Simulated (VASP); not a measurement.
# Al16CN15 (a cell with a defect) in VASP: a series of runs

Runs on Al16CN15 (a cell with a defect). Level: PBE. Tasks: single point.

Program: VASP 6.6.1. These are calculated values, not measurements. Logs are shortened: lines on timing, memory, paths and dates and some standing lists are left out, and cuts for length are marked.

**1. The cell of the first run**

The cell holds a defect, 32 atoms: a = 6.260 Å, b = 6.260 Å, c = 10.035 Å, α = 90.00°, β = 90.00°, γ = 120.00°.

**2. Single point, PBE, collinear spin**

Contents of INCAR:

```
SYSTEM = Al16CN15
PREC = Accurate
ENCUT = 520
EDIFF = 1E-6
ISMEAR = 0
SIGMA = 0.01
LREAL = Auto
LASPH = .TRUE.
NELM = 150
ALGO = Normal
ISIF = 2
LWAVE = .FALSE.
LCHARG = .FALSE.
ISPIN = 2
MAGMOM = 0 0 0 0 0 0.01 0 0 0 0.01 0 0 0.01 0.02 0 0 0 0 0.01 0 0.08 0.07 0.03 0.05 0.08 0.05 0.03 0.07 0.07 0 0.08 0.77
LORBIT = 11
NUPDOWN = 2.0
GGA = PE
NBANDS = 90
NELECT = 126.0
```

Contents of KPOINTS:

```
Automatic mesh
0
Gamma
  1 1 1
  0.25 0.25 0.25
```

Contents of POSCAR:

```
Al16CN15
1.0
    6.2595139307      0.0000000618      0.0000000000
   -3.1297570188      5.4208980485      0.0000000000
    0.0000000000      0.0000000000     10.0348065100
Al N C
16 15 1
Direct
    0.3330385575      0.1674738191      0.2503741250
    0.1658577248      0.3354820749      0.5016502830
    0.3330397254      0.1686535465      0.7527522953
    0.1673433866      0.3337637668      1.0016041597
    0.3338054435      0.6653917454      0.2501694957
    0.1813893547      0.8494024034      0.5037168473
    0.3322641626      0.6640514577      0.7520079108
    0.1689593480      0.8348702950      0.9982726045
    0.8354243514      0.1674027160      0.2499575760
    0.6517443125      0.3188782017      0.5029183679
    0.8375880960      0.1680857434      0.7520023628
    0.6658299741      0.3313317994      0.9986305807
    0.8347855867      0.6638686420      0.2348472078
    0.6574205240      0.8438383703      0.5051468422
    0.8359839871      0.6660891249      0.7511954923
    0.6672379649      0.8335173793      0.9989504241
    0.3297901491      0.1709962982      0.4395558455
    0.1683848739      0.3326046911      0.1912718189
    0.3321380098      0.1688301383      0.9409955562
    0.1687240591      0.3327000351      0.6904209759
    0.3310472597      0.6699346182      0.4403715729
    0.1719564977      0.8332401241      0.1896483068
    0.3335025518      0.6678746215      0.9409599994
    0.1715971040      0.8345639338      0.6921386867
    0.8313926970      0.1697883517      0.4402331043
    0.6659602700      0.3276173859      0.1892783686
    0.8332529351      0.1677785203      0.9409827992
    0.6682605290      0.3307413979      0.6918594727
    0.6689591741      0.8328525043      0.1911950665
    0.8330690222      0.6675864061      0.9413994792
    0.6690824168      0.8313190333      0.6916277359
    0.8359530218      0.6651547641      0.4429360911
```

Potentials or basis: VASP PAW PBE potentials, release 64 (Al, N, C).

The run is started by

```
$ cat potpaw_PBE.64/Al/POTCAR potpaw_PBE.64/N/POTCAR potpaw_PBE.64/C/POTCAR > POTCAR
$ mpirun -np 1 vasp_std > vasp.out
```

OUTCAR:

```text
SYSTEM = Al16CN15
   PREC = Accurate
   ENCUT = 520
   EDIFF = 1E-6
   ISMEAR = 0
   LREAL = Auto
   LASPH = .TRUE.
   NELM = 150
   ISIF = 2
   ISPIN = 2
   LORBIT = 11
   NUPDOWN = 2.0
   GGA = PE
   NELECT = 126.0

 ion  position               nearest neighbor table
   1  0.333  0.167  0.250-  18 1.88  17 1.90  26 1.91  22 1.91  10 3.07   6 3.07   4 3.08  12 3.10
                             8 3.11   2 3.11   5 3.11   9 3.11  13 3.13  13 3.14   9 3.14   5 3.15
   2  0.166  0.335  0.502-  17 1.89  20 1.89  21 1.91  25 1.92  11 3.08   7 3.08   6 3.09   5 3.09
                            10 3.09   9 3.10   3 3.10   1 3.11  14 3.13  14 3.13  10 3.17   6 3.17
   3  0.333  0.169  0.753-  20 1.89  19 1.89  24 1.91  28 1.92   6 3.04  10 3.05  12 3.06   8 3.06
                             4 3.07  11 3.10   2 3.10   7 3.10  15 3.13  15 3.13   7 3.16  11 3.16
   4  0.167  0.334  0.002-  19 1.89  18 1.90  27 1.91  23 1.91   9 3.07   3 3.07   5 3.07  11 3.08
                             1 3.08   7 3.08  12 3.13   8 3.13  16 3.13  16 3.13  12 3.13   8 3.13
   5  0.334  0.665  0.250-  22 1.89  18 1.90  21 1.91  29 1.91   4 3.07   2 3.09  16 3.10  14 3.10
                             8 3.11   1 3.11   9 3.12  13 3.12   6 3.13   9 3.14  13 3.14   1 3.15
   6  0.181  0.849  0.504-  17 1.86  24 1.89  21 1.90  32 1.97  10 2.94  14 3.00   3 3.04   1 3.07
                             7 3.09   2 3.09  15 3.11   5 3.13   2 3.17  14 3.26  13 3.29  10 3.32
   7  0.332  0.664  0.752-  24 1.89  23 1.90  20 1.90  31 1.92  14 3.04   8 3.06  16 3.07   4 3.08
                             2 3.08   6 3.09  11 3.10   3 3.10  15 3.11  15 3.15   3 3.16  11 3.16
   8  0.169  0.835  0.998-  23 1.89  19 1.90  30 1.91  22 1.92  13 2.99   3 3.06   7 3.06  15 3.07
                             1 3.11  12 3.11   5 3.11  16 3.12   4 3.13   4 3.13  16 3.14  12 3.15
   9  0.835  0.167  0.250-  26 1.89  18 1.90  29 1.91  25 1.91   4 3.07   2 3.10  16 3.10  12 3.10
[... 17 lines left out ...]
  19  0.332  0.169  0.941-   4 1.89   3 1.89  12 1.90   8 1.90
  20  0.169  0.333  0.690-   3 1.89   2 1.89  11 1.90   7 1.90
  21  0.331  0.670  0.440-  14 1.89   6 1.90   5 1.91   2 1.91
  22  0.172  0.833  0.190-  13 1.88   5 1.89   1 1.91   8 1.92
[... 8 lines left out ...]
  31  0.669  0.831  0.692-  14 1.88  15 1.90  11 1.92   7 1.92
  32  0.836  0.665  0.443-   6 1.97  10 1.97  14 2.03  13 2.09

  LATTYP: Found a hexagonal cell.
 ALAT       =     6.2595139307
 C/A-ratio  =     1.6031287127

  Lattice vectors:

 A1 = (   6.2595139307,   0.0000000618,   0.0000000000)
 A2 = (  -3.1297570188,   5.4208980485,   0.0000000000)
 A3 = (   0.0000000000,   0.0000000000,  10.0348065100)

Analysis of symmetry for initial positions (statically):
=====================================================================
 Subroutine PRICEL returns:
 Original cell was already a primitive cell.

 Routine SETGRP: Setting up the symmetry group for a
 hexagonal supercell.

 Subroutine GETGRP returns: Found  1 space group operations
 (whereof  1 operations were pure point group operations)
 out of a pool of 24 trial point group operations.

The static configuration has the point symmetry C_1 .

Analysis of symmetry for dynamics (positions and initial velocities):
=====================================================================
 Subroutine PRICEL returns:
 Original cell was already a primitive cell.

 Routine SETGRP: Setting up the symmetry group for a
 hexagonal supercell.

 Subroutine GETGRP returns: Found  1 space group operations
 (whereof  1 operations were pure point group operations)
 out of a pool of 24 trial point group operations.

The dynamic configuration has the point symmetry C_1 .

Analysis of structural, dynamic, and magnetic symmetry:
=====================================================================
 Subroutine PRICEL returns:
 Original cell was already a primitive cell.

 Routine SETGRP: Setting up the symmetry group for a
 hexagonal supercell.

 Subroutine GETGRP returns: Found  1 space group operations
 (whereof  1 operations were pure point group operations)
 out of a pool of 24 trial point group operations.

The overall configuration has the point symmetry C_1 .

 Subroutine INISYM returns: Found  1 space group operations
 (whereof  1 operations are pure point group operations),
 and found     1 'primitive' translations

----------------------------------------------------------------------------------------

                                     Primitive cell

  volume of cell :     340.5029

  direct lattice vectors                    reciprocal lattice vectors
     6.259513931  0.000000062  0.000000000     0.159756813  0.092235641  0.000000000
    -3.129757019  5.420898048  0.000000000    -0.000000002  0.184471279  0.000000000
     0.000000000  0.000000000 10.034806510     0.000000000  0.000000000  0.099653142

  length of vectors
     6.259513931  6.259513931 10.034806510     0.184471279  0.184471279  0.099653142

[... 107 lines left out ...]
   dimension x,y,z NGXF=    96 NGYF=   96 NGZF=  160
   ions per type =              16  15   1
   NGX,Y,Z   is equivalent  to a cutoff of  12.75, 12.75, 13.25 a.u.
   NGXF,Y,Z  is equivalent  to a cutoff of  25.50, 25.50, 26.51 a.u.
 SYSTEM =  Al16CN15
   PREC   = accura    normal or accurate (medium, high low for compatibility)
   ISTART =      0    job   : 0-new  1-cont  2-samecut
   ICHARG =      2    charge: 1-file 2-atom 10-const
   ISPIN  =      2    spin polarized calculation?
   LNONCOLLINEAR =      F non collinear calculations
   LSORBIT =      F    spin-orbit coupling
   LASPH  =      T    aspherical Exc in radial PAW
   ENCUT  =  520.0 eV  38.22 Ry    6.18 a.u.  11.64 11.64 18.66*2*pi/ulx,y,z
   NELM   =    150;   NELMIN=  2; NELMDL= -5     # of ELM steps
   EDIFF  = 0.1E-05   stopping-criterion for ELM
   LREAL  =      T    real-space projection
   EDIFFG = 0.1E-04   stopping-criterion for IOM
   NSW    =      0    number of steps for IOM
   IBRION =     -1    ionic relax: 0-MD 1-quasi-New 2-CG
   NFREE  =      0    steps in history (QN), initial steepest desc. (CG)
   ISIF   =      2    stress and relaxation
   ISYM   =      2    0-nonsym 1-usesym 2-fastsym
   POTIM  = 0.5000    time-step for ionic-motion
   TEBEG  =    0.0;   TEEND  =   0.0 temperature during run
   PSTRESS=    0.0 pullay stress
   NELECT =     126.0000    total number of electrons
   NUPDOWN=       2.0000    fix difference up-down
   EMIN   =  10.00;   EMAX   =-10.00  energy-range for DOS
   EFERMI =   0.00;   METHOD = LEGACY
   ISMEAR =     0;   SIGMA  =   0.01  broadening in eV -4-tet -1-fermi 0-gaus
   EFERMI_NEDOS =   21; number of points for ismear=-14 and -15
   IALGO  =     38    algorithm
   IMIX   =      4    mixing-type and parameters
     AMIX     =   0.40;   BMIX     =  1.00
     AMIX_MAG =   1.60;   BMIX_MAG =  1.00
  volume/ion in A,a.u.               =      10.64        71.81
  Fermi-wavevector in a.u.,A,eV,Ry     =   1.175325  2.221043 18.794944  1.381389
  Thomas-Fermi vector in A             =   2.311708
   LORBIT       =     11    0 simple, 1 ext, 2 COOP (PROOUT), +10 PAW based schemes
   GGA     = PE    functional components
   LHFCALC =     F    Hartree Fock is set to
   AEXX    =    0.0000 exact exchange contribution
   IVDW    =     0    specifies the selected vdW correction
   LEPSILON=     F    determine dielectric tensor
   LRPA    =     F    only Hartree local field effects (RPA)
 spin polarized calculation
 Gauss-broadening in eV      SIGMA  =   0.01
  energy-cutoff  :      520.00
  volume of cell :      340.50
 maximum number of plane-waves:      9148
 NGX is ok and might be reduce to    48

 number of electron     125.9999990 magnetization       1.9999690

 Free energy of the ion-electron system (eV)
  ---------------------------------------------------
  ext. energy  EPLUGINS =         0.00000000
  ---------------------------------------------------
  free energy    TOTEN  =      -243.41138003 eV

  energy without entropy =     -243.41138003  energy(sigma->0) =     -243.41138003

 E-fermi :   5.8480     XC(G=0): -10.8111

 val. band max:        5.7323565047   @ k =   0.2500   0.5000   0.2500
 cond. band min:       6.0593264608   @ k =   0.5000   0.2500   0.2500
 fundamental gap:      0.3269699561
 Fermi energy:         5.6846515492

 spin component 1

 k-point     1 :       0.2500    0.2500    0.2500
  band No.  band energies     occupation
      1      -8.5710      1.00000
      2      -8.1904      1.00000
      3      -7.9864      1.00000
      4      -7.8981      1.00000
      5      -7.6445      1.00000
      6      -7.6382      1.00000
[... 457 lines left out ...]
     74      12.7454      0.00000
     75      13.0442      0.00000
 Fermi energy:         5.8480199563

 spin component 2

 k-point     1 :       0.2500    0.2500    0.2500
  band No.  band energies     occupation
      1      -8.5113      1.00000
      2      -8.1319      1.00000
      3      -7.9178      1.00000
      4      -7.8340      1.00000
      5      -7.5785      1.00000
      6      -7.5674      1.00000
[... 457 lines left out ...]
     74      12.8180      0.00000
     75      13.1177      0.00000
 [bands above 75 left out]

------------------------ aborting loop because EDIFF is reached ----------------------------------------

  FORCE on cell =-STRESS in cart. coord.  units (eV):
  Direction    XX          YY          ZZ          XY          YZ          ZX
  --------------------------------------------------------------------------------------
  -------------------------------------------------------------------------------------
  Total       -7.5344589     -7.8102073     -2.2331550     -0.3298036      0.0529621      0.2907870
  in kB      -35.4520860    -36.7495724    -10.5077225     -1.5518334      0.2492040      1.3682478
  external PRESSURE =     -27.5697936 kB  Pullay stress =       0.0000000 kB

 VOLUME and BASIS-vectors are now :
 -----------------------------------------------------------------------------
  energy-cutoff  :      520.00
  volume of cell :      340.50
      direct lattice vectors                 reciprocal lattice vectors
     6.259513931  0.000000062  0.000000000     0.159756813  0.092235641  0.000000000
    -3.129757019  5.420898048  0.000000000    -0.000000002  0.184471279  0.000000000
     0.000000000  0.000000000 10.034806510     0.000000000  0.000000000  0.099653142

 POSITION                                       TOTAL-FORCE (eV/Angst)
 -----------------------------------------------------------------------------------
      1.56051      0.90786      2.51246         0.067170     -0.117963     -0.087920
     -0.01179      1.81861      5.03396        -0.267222      0.154245     -0.006736
      1.55682      0.91425      7.55372         0.120853     -0.001580     -0.015671
      0.00289      1.80930      0.01610        -0.155508      0.091806      0.011880
      0.00695      3.60702      2.51040         0.123687     -0.040725      0.076418
     -1.52301      4.60452      5.05470         0.154493     -0.290179      0.014541
[... 24 lines left out ...]
      1.58630      4.50650      6.94035        -0.194367      0.149396      0.095499
      3.15089      3.60574      4.44478        -0.263275      0.148229      0.016252
 -----------------------------------------------------------------------------------
    total drift:                                0.003690      0.000243      0.016815

  FREE ENERGIE OF THE ION-ELECTRON SYSTEM (eV)
  ---------------------------------------------------
  free  energy   TOTEN  =      -243.4113800316 eV

  energy  without entropy=     -243.4113800316  energy(sigma->0) =     -243.41138003

 total charge

# of ion       s       p       d       tot
------------------------------------------
    1        0.370   0.425   0.000   0.795
    2        0.369   0.423   0.000   0.791
    3        0.372   0.428   0.000   0.800
    4        0.370   0.426   0.000   0.796
    5        0.370   0.425   0.000   0.795
    6        0.386   0.443   0.000   0.829
[... 24 lines left out ...]
   31        1.234   2.589   0.000   3.823
   32        0.907   1.476   0.000   2.383
--------------------------------------------------
tot         25.375  47.336   0.000  72.710

 magnetization (x)

# of ion       s       p       d       tot
------------------------------------------
    1       -0.000  -0.000   0.000  -0.001
    2        0.000  -0.000   0.000  -0.000
    3       -0.000   0.002   0.000   0.002
    4       -0.000   0.000   0.000  -0.000
    5       -0.001  -0.001   0.000  -0.001
    6       -0.002   0.012   0.000   0.010
[... 24 lines left out ...]
   31        0.002   0.065   0.000   0.067
   32        0.022   0.552   0.000   0.574
--------------------------------------------------
tot          0.032   1.168   0.000   1.200
```

It took 11 min on 1 thread of Intel Xeon Platinum 8488C (Sapphire Rapids), shared host; peak memory 0.7 GiB.

Results:

| Quantity | Value |
| --- | --- |
| Free energy | -243.4114 eV |
| Largest force | 0.330 eV/Å |
| Net moment | 2.00 μB per cell |
| Site moments | Al -0.00, +0.00, +0.01, +0.02 (each value once); N +0.02, +0.00, +0.06, +0.05, +0.07 (each value once); C +0.57 μB |
| Valence electrons inside the program's atomic spheres | Al 0.80, 0.79, 0.83, 0.81 (each value once); N 3.86, 3.84, 3.83, 3.82 (each value once); C 2.38 |

Forces in eV/Å, atoms in the order of the input:
```
Al   0.067 -0.118 -0.088
Al  -0.267  0.154 -0.007
Al   0.121 -0.002 -0.016
Al  -0.156  0.092  0.012
Al   0.124 -0.041  0.076
Al   0.154 -0.290  0.015
Al   0.207 -0.075  0.004
Al  -0.086  0.030  0.054
Al   0.138 -0.095  0.096
Al   0.304  0.057  0.115
Al   0.079 -0.075 -0.009
Al  -0.092  0.091 -0.047
Al   0.139 -0.001  0.041
Al   0.119 -0.091 -0.237
Al   0.049 -0.077 -0.008
Al  -0.129  0.101  0.010
N    0.106 -0.055 -0.047
N   -0.155  0.089 -0.028
N    0.186 -0.112  0.019
N   -0.149  0.085  0.013
N    0.121 -0.051  0.031
N   -0.216  0.131 -0.017
N    0.139 -0.118 -0.009
N   -0.234  0.080 -0.011
N    0.108 -0.067  0.004
N   -0.152  0.131  0.030
N    0.195 -0.110 -0.014
N   -0.223  0.092 -0.031
N   -0.233  0.064 -0.065
N    0.194 -0.117  0.000
N   -0.194  0.149  0.095
C   -0.263  0.148  0.016
```

Caveat: the k points lie up to 0.58 Å⁻¹ apart; the cell carries a net charge on a neutralising background, which shifts energy and pressure; the cell is charged against a uniform background, so pressure and absolute levels hang on convention; the total moment is fixed, so each spin has its own Fermi level and the state may be an excited one.

(Part 1 of 2 ends here.)
